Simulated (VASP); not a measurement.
Mg5Te3, 8 atoms in the cell. Symmetry: P6/mmm, No. 191, hexagonal system. The conventional cell has a = 6.511 Å, b = 6.511 Å, c = 6.141 Å, α = 90.00°, β = 90.00°, γ = 120.00°. Within 4.0 Å of Mg (site symmetry 6/mmm) lie 2 Mg at 3.07 Å and 6 Te at 3.26 Å. Within 4.0 Å of Mg (site symmetry mmm) lie 2 Te at 3.07 Å and 6 Mg at 3.26 Å. Within 4.0 Å of Mg (site symmetry 6/mmm) lie 8 Mg at 3.07 to 3.26 Å. Within 4.0 Å of Te (site symmetry mmm) lie 4 Mg at 3.07 to 3.26 Å and 4 Te at 3.26 Å. The cell was generated, and may not be a known phase.

| Item | Value |
| --- | --- |
| Program | VASP 6.6.1 |
| Task | single point |
| Functional | PBE |
| Potentials or basis | VASP PAW PBE potentials, release 64 (Mg, Te) |
| Cutoff | 600 eV |
| k mesh | 3 × 3 × 3 |
| Occupations | gaussian, width 0.2 eV |
| Spin | no spin polarisation |
| Dipole correction | no |
| Further INCAR settings | ALGO = Normal; EDIFF = 1e-06; NBANDS = 24 |

Potentials or basis: VASP PAW PBE potentials, release 64 (Mg, Te).

Launch:

```sh
$ cat potpaw_PBE.64/Mg/POTCAR potpaw_PBE.64/Te/POTCAR > POTCAR
$ mpirun -np 1 vasp_std > vasp.out
```

Hardware: 1 thread of Intel(R) Xeon(R) Processor (Emerald Rapids) (shared host).

Task: How long does it take, and how much memory?

Result: Run time: 42 s on 1 thread of Intel(R) Xeon(R) Processor (Emerald Rapids) (shared host), peak memory 0.36 GiB. Counts: scf iterations 13, k points 6.
